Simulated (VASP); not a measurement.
# PbSe (Fm-3m) in VASP: single point with HSE06

Aim: the single point of PbSe with HSE06.

All numbers are computed with VASP 6.6.1; they aren't measurements. Logs are shortened: lines on timing, memory, paths and dates and some standing lists are left out, and cuts for length are marked.

## 1. The cell of the first run

The structure is cubic, space group Fm-3m (No. 225). The conventional cell has a = 6.177 Å, b = 6.177 Å, c = 6.177 Å, α = 90.00°, β = 90.00°, γ = 90.00°. Within 4.1 Å of Pb (site symmetry m-3m) lie 6 Se at 3.09 Å. Se (site symmetry m-3m) has 6 Pb at 3.09 Å within 4.1 Å.

## 2. Single point, HSE06

File POSCAR:

```
PbSe
1.0
    0.0000000000      3.0887022191      3.0887022191
    3.0887022191      0.0000000000      3.0887022191
    3.0887022191      3.0887022191      0.0000000000
Pb Se
1 1
Direct
    0.0000000000      0.0000000000      0.0000000000
    0.5000000000      0.5000000000      0.5000000000
```

File INCAR.step1:

```
SYSTEM = PbSe
PREC = Accurate ; ENCUT = 400
EDIFF = 1E-5 ; ISMEAR = 0
SIGMA = 0.01 ; LREAL = .False.
LASPH = .True. ; NELM = 120
ALGO = Normal ; ISIF = 2
LWAVE = .True. ; LCHARG = .False.
NBANDS = 17 ; GGA = PE
GGA_COMPAT = .False.
```

File INCAR.step2:

```
SYSTEM = PbSe
PREC = Accurate ; ENCUT = 400
EDIFF = 1E-6 ; ISMEAR = 0
SIGMA = 0.01 ; LREAL = .False.
LASPH = .True. ; NELM = 120
ALGO = Normal ; ISIF = 2
LWAVE = .False. ; LCHARG = .False.
GGA = PE ; LHFCALC = .True.
HFSCREEN = 0.2079 ; PRECFOCK = Normal
NBANDS = 17 ; ISTART = 1
GGA_COMPAT = .False.
```

File KPOINTS:

```
Automatic mesh
0
Gamma
  6 6 6
  0 0 0
```

Potentials or basis: VASP PAW PBE potentials, release 64 (Pb_d, Se).

Command:

```console
$ cat potpaw_PBE.64/Pb_d/POTCAR potpaw_PBE.64/Se/POTCAR > POTCAR
$ cp INCAR.step1 INCAR
$ mpirun -np 1 vasp_std > vasp.out
$ cp INCAR.step2 INCAR
$ mpirun -np 1 vasp_std > vasp.out
```

OUTCAR:

```text
SYSTEM = PbSe
   PREC = Accurate
   ENCUT = 400
   EDIFF = 1E-6
   ISMEAR = 0
   LREAL = .False.
   LASPH = .True.
   NELM = 120
   ISIF = 2
   GGA = PE
   LHFCALC = .True.
   HFSCREEN = 0.2079
   PRECFOCK = Normal
   ISTART = 1

 ion  position               nearest neighbor table
   1  0.000  0.000  0.000-   2 3.09   2 3.09   2 3.09   2 3.09   2 3.09   2 3.09
   2  0.500  0.500  0.500-   1 3.09   1 3.09   1 3.09   1 3.09   1 3.09   1 3.09

  LATTYP: Found a face centered cubic cell.
 ALAT       =     6.1774044382

  Lattice vectors:

 A1 = (   0.0000000000,   3.0887022191,   3.0887022191)
 A2 = (   3.0887022191,   0.0000000000,   3.0887022191)
 A3 = (   3.0887022191,   3.0887022191,   0.0000000000)

Analysis of symmetry for initial positions (statically):
=====================================================================
 Subroutine PRICEL returns:
 Original cell was already a primitive cell.

 Routine SETGRP: Setting up the symmetry group for a
 face centered cubic supercell.

 Subroutine GETGRP returns: Found 48 space group operations
 (whereof 48 operations were pure point group operations)
 out of a pool of 48 trial point group operations.

The static configuration has the point symmetry O_h .

Analysis of symmetry for dynamics (positions and initial velocities):
=====================================================================
 Subroutine PRICEL returns:
 Original cell was already a primitive cell.

 Routine SETGRP: Setting up the symmetry group for a
 face centered cubic supercell.

 Subroutine GETGRP returns: Found 48 space group operations
 (whereof 48 operations were pure point group operations)
 out of a pool of 48 trial point group operations.

The dynamic configuration has the point symmetry O_h .

 Subroutine INISYM returns: Found 48 space group operations
 (whereof 48 operations are pure point group operations),
 and found     1 'primitive' translations

----------------------------------------------------------------------------------------

                                     Primitive cell

  volume of cell :      58.9329

  direct lattice vectors                    reciprocal lattice vectors
     0.000000000  3.088702219  3.088702219    -0.161880286  0.161880286  0.161880286
     3.088702219  0.000000000  3.088702219     0.161880286 -0.161880286  0.161880286
     3.088702219  3.088702219  0.000000000     0.161880286  0.161880286 -0.161880286

  length of vectors
     4.368084568  4.368084568  4.368084568     0.280384881  0.280384881  0.280384881

  position of ions in fractional coordinates (direct lattice)
     0.000000000  0.000000000  0.000000000
     0.500000000  0.500000000  0.500000000

  ion indices of the primitive-cell ions
   primitive index   ion index
                 1           1
                 2           2

----------------------------------------------------------------------------------------

 KPOINTS: Automatic mesh

Automatic generation of k-mesh.
 Grid dimensions read from file:
 generate k-points for:    6    6    6

 Generating k-lattice:

  Cartesian coordinates                     Fractional coordinates (reciprocal lattice)
    -0.026980048  0.026980048  0.026980048     0.166666667  0.000000000  0.000000000
     0.026980048 -0.026980048  0.026980048     0.000000000  0.166666667  0.000000000
     0.026980048  0.026980048 -0.026980048     0.000000000  0.000000000  0.166666667

  Length of vectors
     0.046730813  0.046730813  0.046730813

  Shift w.r.t. Gamma in fractional coordinates (k-lattice)
     0.000000000  0.000000000  0.000000000

 Subroutine IBZKPT returns following result:
 ===========================================

 Found     16 irreducible k-points:

 Following reciprocal coordinates:
            Coordinates               Weight
  0.000000  0.000000  0.000000      1.000000
  0.166667  0.000000  0.000000      8.000000
  0.333333  0.000000  0.000000      8.000000
  0.500000  0.000000  0.000000      4.000000
  0.166667  0.166667  0.000000      6.000000
  0.333333  0.166667  0.000000     24.000000
[... 8 lines left out ...]
 -0.333333  0.333333  0.166667     24.000000
 -0.333333  0.500000  0.166667     12.000000
   k-points           NKPTS =     16   k-points in BZ     NKDIM =    216   number of bands    NBANDS=     17
   number of dos      NEDOS =    301   number of ions     NIONS =      2
   total plane-waves  NPLWV =  21952
   dimension x,y,z NGX =    28 NGY =   28 NGZ =   28
   dimension x,y,z NGXF=    56 NGYF=   56 NGZF=   56
   ions per type =               1   1
   NGX,Y,Z   is equivalent  to a cutoff of  10.66, 10.66, 10.66 a.u.
   NGXF,Y,Z  is equivalent  to a cutoff of  21.31, 21.31, 21.31 a.u.
 SYSTEM =  PbSe
   PREC   = accura    normal or accurate (medium, high low for compatibility)
   ISTART =      1    job   : 0-new  1-cont  2-samecut
   ICHARG =      0    charge: 1-file 2-atom 10-const
   ISPIN  =      1    spin polarized calculation?
   LNONCOLLINEAR =      F non collinear calculations
   LSORBIT =      F    spin-orbit coupling
   LASPH  =      T    aspherical Exc in radial PAW
   ENCUT  =  400.0 eV  29.40 Ry    5.42 a.u.   7.12  7.12  7.12*2*pi/ulx,y,z
   NELM   =    120;   NELMIN=  2; NELMDL=  0     # of ELM steps
   EDIFF  = 0.1E-05   stopping-criterion for ELM
   LREAL  =      F    real-space projection
   EDIFFG = 0.1E-04   stopping-criterion for IOM
   NSW    =      0    number of steps for IOM
   IBRION =     -1    ionic relax: 0-MD 1-quasi-New 2-CG
   NFREE  =      0    steps in history (QN), initial steepest desc. (CG)
   ISIF   =      2    stress and relaxation
   ISYM   =      3    0-nonsym 1-usesym 2-fastsym
   POTIM  = 0.5000    time-step for ionic-motion
   TEBEG  =    0.0;   TEEND  =   0.0 temperature during run
   PSTRESS=    0.0 pullay stress
   NELECT =      20.0000    total number of electrons
   NUPDOWN=      -1.0000    fix difference up-down
   EMIN   =  10.00;   EMAX   =-10.00  energy-range for DOS
   EFERMI =   0.00;   METHOD = LEGACY
   ISMEAR =     0;   SIGMA  =   0.01  broadening in eV -4-tet -1-fermi 0-gaus
   EFERMI_NEDOS =   21; number of points for ismear=-14 and -15
   IALGO  =     38    algorithm
   IMIX   =      1    mixing-type and parameters
     AMIX     =   0.40;   BMIX     =  1.00
     AMIX_MAG =   1.60;   BMIX_MAG =  1.00
  volume/ion in A,a.u.               =      29.47       198.85
  Fermi-wavevector in a.u.,A,eV,Ry     =   1.141911  2.157898 17.741452  1.303960
  Thomas-Fermi vector in A             =   2.278610
   LORBIT       =      0    0 simple, 1 ext, 2 COOP (PROOUT), +10 PAW based schemes
   GGA     = PE    functional components
   LHFCALC =     T    Hartree Fock is set to
   PRECFOCK=normal    Normal, Fast or Accurate (Low or Medium for compatibility)
   ENCUT4O =  -1.0   cutoff for four orbital integrals eV
   NKREDX  =     1    reduce k-point grid by
   NKREDY  =     1    reduce k-point grid by
   NKREDZ  =     1    reduce k-point grid by
   AEXX    =    0.2500 exact exchange contribution
   HFSCREEN=    0.2079 screening length (either q_TF or 0.3 A-1)
   HFSCREENC=   0.2079 screening length for correlation (either q_TF or 0.3 A-1)
   ENCUTFOCK=  -1.0 apply spherical cutoff to Coloumb kernel
   IVDW    =     0    specifies the selected vdW correction
   LEPSILON=     F    determine dielectric tensor
   LRPA    =     F    only Hartree local field effects (RPA)
 non-spin polarized calculation
 Gauss-broadening in eV      SIGMA  =   0.01
  energy-cutoff  :      400.00
  volume of cell :       58.93
 maximum number of plane-waves:      1090
  NGX = 24; NGY = 24; NGZ = 24

 number of electron      20.0000005 magnetization

 Free energy of the ion-electron system (eV)
  ---------------------------------------------------
  ext. energy  EPLUGINS =         0.00000000
  ---------------------------------------------------
  free energy    TOTEN  =        -9.73804429 eV

  energy without entropy =       -9.73804429  energy(sigma->0) =       -9.73804429

 E-fermi :   4.5315     XC(G=0):  -7.8305

 val. band max:        4.4229522441   @ k =   0.5000   0.0000   0.0000
 cond. band min:       5.2261560299   @ k =   0.5000   0.0000   0.0000
 fundamental gap:      0.8032037858
 Fermi energy:         4.5315342081

 k-point     1 :       0.0000    0.0000    0.0000
  band No.  band energies     occupation
      1     -14.1422      2.00000
      2     -14.1422      2.00000
      3     -14.1382      2.00000
      4     -14.1382      2.00000
      5     -14.1382      2.00000
      6     -10.3443      2.00000
[... 9 lines left out ...]
     16      11.6586      0.00000
     17      13.4058      0.00000

 k-point     2 :       0.1667    0.0000    0.0000
  band No.  band energies     occupation
      1     -14.1480      2.00000
      2     -14.1480      2.00000
      3     -14.1374      2.00000
      4     -14.1314      2.00000
      5     -14.1314      2.00000
      6     -10.1268      2.00000
[... 9 lines left out ...]
     16      12.2643      0.00000
     17      15.0728      0.00000

 k-point     3 :       0.3333    0.0000    0.0000
  band No.  band energies     occupation
      1     -14.1606      2.00000
      2     -14.1606      2.00000
      3     -14.1362      2.00000
      4     -14.1169      2.00000
      5     -14.1169      2.00000
      6      -9.5914      2.00000
[... 9 lines left out ...]
     16      13.7874      0.00000
     17      17.0645      0.00000

 k-point     4 :       0.5000    0.0000    0.0000
  band No.  band energies     occupation
      1     -14.1669      2.00000
      2     -14.1669      2.00000
      3     -14.1358      2.00000
      4     -14.1095      2.00000
      5     -14.1095      2.00000
      6      -9.2373      2.00000
[... 9 lines left out ...]
     16      15.5003      0.00000
     17      15.5003      0.00000

 k-point     5 :       0.1667    0.1667    0.0000
  band No.  band energies     occupation
      1     -14.1616      2.00000
      2     -14.1421      2.00000
      3     -14.1380      2.00000
      4     -14.1287      2.00000
      5     -14.1287      2.00000
      6     -10.0499      2.00000
[... 9 lines left out ...]
     16      13.3429      0.00000
     17      14.0832      0.00000

 k-point     6 :       0.3333    0.1667    0.0000
  band No.  band energies     occupation
      1     -14.1818      2.00000
      2     -14.1441      2.00000
      3     -14.1412      2.00000
      4     -14.1202      2.00000
      5     -14.1146      2.00000
      6      -9.6088      2.00000
[... 9 lines left out ...]
     16      14.7193      0.00000
     17      16.1182      0.00000

 k-point     7 :       0.5000    0.1667    0.0000
  band No.  band energies     occupation
      1     -14.1884      2.00000
      2     -14.1558      2.00000
      3     -14.1337      2.00000
      4     -14.1163      2.00000
      5     -14.1076      2.00000
      6      -9.1528      2.00000
[... 9 lines left out ...]
     16      15.7351      0.00000
     17      16.0573      0.00000

 k-point     8 :      -0.3333    0.1667    0.0000
  band No.  band energies     occupation
      1     -14.1758      2.00000
      2     -14.1610      2.00000
      3     -14.1313      2.00000
      4     -14.1162      2.00000
      5     -14.1151      2.00000
      6      -9.2746      2.00000
[... 9 lines left out ...]
     16      14.9507      0.00000
     17      16.3701      0.00000
[... 43 lines left out ...]
      1     -14.2368      2.00000
      2     -14.1465      2.00000
      3     -14.1346      2.00000
      4     -14.1061      2.00000
      5     -14.1025      2.00000
      6      -8.9661      2.00000
[... 9 lines left out ...]
     16      16.5374      0.00000
     17      17.2337      0.00000

 k-point    12 :      -0.3333    0.3333    0.0000
  band No.  band energies     occupation
      1     -14.2129      2.00000
      2     -14.1483      2.00000
      3     -14.1318      2.00000
      4     -14.1163      2.00000
      5     -14.1077      2.00000
      6      -8.9389      2.00000
[... 9 lines left out ...]
     16      14.7146      0.00000
     17      16.8167      0.00000

 k-point    13 :       0.5000    0.5000    0.0000
  band No.  band energies     occupation
      1     -14.2616      2.00000
      2     -14.1542      2.00000
      3     -14.1254      2.00000
      4     -14.0985      2.00000
      5     -14.0985      2.00000
      6      -8.8622      2.00000
[... 9 lines left out ...]
     16      16.8303      0.00000
     17      18.0281      0.00000

 k-point    14 :       0.5000    0.3333    0.1667
  band No.  band energies     occupation
      1     -14.2042      2.00000
      2     -14.1462      2.00000
      3     -14.1384      2.00000
      4     -14.1140      2.00000
      5     -14.1093      2.00000
      6      -9.1864      2.00000
[... 9 lines left out ...]
     16      15.5382      0.00000
     17      15.8506      0.00000

 k-point    15 :      -0.3333    0.3333    0.1667
  band No.  band energies     occupation
      1     -14.2121      2.00000
      2     -14.1502      2.00000
      3     -14.1274      2.00000
      4     -14.1238      2.00000
      5     -14.1035      2.00000
      6      -8.9387      2.00000
[... 9 lines left out ...]
     16      16.7320      0.00000
     17      16.7432      0.00000

 k-point    16 :      -0.3333    0.5000    0.1667
  band No.  band energies     occupation
      1     -14.2377      2.00000
      2     -14.1409      2.00000
      3     -14.1388      2.00000
      4     -14.1131      2.00000
      5     -14.0985      2.00000
      6      -8.8396      2.00000
[... 9 lines left out ...]
     16      16.9404      0.00000
     17      18.0521      0.00000

------------------------ aborting loop because EDIFF is reached ----------------------------------------

  FORCE on cell =-STRESS in cart. coord.  units (eV):
  Direction    XX          YY          ZZ          XY          YZ          ZX
  --------------------------------------------------------------------------------------
  -------------------------------------------------------------------------------------
  Total       -0.1043280     -0.1043280     -0.1043280      0.0000000      0.0000000     -0.0000000
  in kB       -2.8363082     -2.8363082     -2.8363082      0.0000000      0.0000000     -0.0000000
  external PRESSURE =      -2.8363082 kB  Pullay stress =       0.0000000 kB

 VOLUME and BASIS-vectors are now :
 -----------------------------------------------------------------------------
  energy-cutoff  :      400.00
  volume of cell :       58.93
      direct lattice vectors                 reciprocal lattice vectors
     0.000000000  3.088702219  3.088702219    -0.161880286  0.161880286  0.161880286
     3.088702219  0.000000000  3.088702219     0.161880286 -0.161880286  0.161880286
     3.088702219  3.088702219  0.000000000     0.161880286  0.161880286 -0.161880286

 POSITION                                       TOTAL-FORCE (eV/Angst)
 -----------------------------------------------------------------------------------
      0.00000      0.00000      0.00000         0.000000      0.000000      0.000000
      3.08870      3.08870      3.08870        -0.000000     -0.000000      0.000000
 -----------------------------------------------------------------------------------
    total drift:                               -0.000001     -0.000000     -0.000000

  FREE ENERGIE OF THE ION-ELECTRON SYSTEM (eV)
  ---------------------------------------------------
  free  energy   TOTEN  =        -9.7380442937 eV

  energy  without entropy=       -9.7380442937  energy(sigma->0) =       -9.73804429
```

It took 82 min on 1 thread of Intel Xeon Platinum 8259CL at 2.50GHz (Skylake/Cascade Lake), shared host; peak memory 0.28 GiB.

Results:

```
Free energy            : -9.7380 eV
Pressure               : -0.3 GPa
Band gap on the k mesh : 0.80 eV
```

Caveat: the PAW data sets were made with another functional, which shifts forces and pressure a little; spin-orbit coupling is left out, which moves the levels of the heavy elements.
